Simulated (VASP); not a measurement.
A run of VASP 6.6.1 is set up as follows.

The input INCAR:

```
  PREC = Accurate
  ENCUT = 600
  EDIFF = 1E-6
  ISMEAR = -1
  SIGMA = 0.08
  LREAL = F
  LASPH = T
  NELM = 120
  ALGO = Normal
  ISIF = 2
  LWAVE = F
  LCHARG = F
  GGA = PE
  NBANDS = 11
  GGA_COMPAT = F
```

Contents of KPOINTS:

```
Automatic mesh
0
Gamma
  13 13 13
```

File POSCAR:

```
MgSe
1.0
    0.0000000000      2.7541031294      2.7541031294
    2.7541031294      0.0000000000      2.7541031294
    2.7541031294      2.7541031294      0.0000000000
Mg Se
1 1
Direct
    0.0000000000      0.0000000000      0.0000000000
    0.5000000000      0.5000000000      0.5000000000
```

Potentials or basis: VASP PAW PBE potentials, release 64 (Mg, Se).

Command:

```bash
$ cat potpaw_PBE.64/Mg/POTCAR potpaw_PBE.64/Se/POTCAR > POTCAR
$ mpirun -np 1 vasp_std > vasp.out
```

Problem. What does it give for the pressure?

Solution. -0.1 GPa.

Problem. Estimate the band gap on the k mesh.

Solution. 1.81 eV (least direct gap 2.39 eV).

Caveat: an odd mesh through Γ misses points on the zone boundary, where band edges can lie.

The PBE single point behind this (2 atoms in its input) took 53 s of wall time on one MPI rank of Intel Xeon 8259CL. The host was shared with other jobs, which can slow a run.
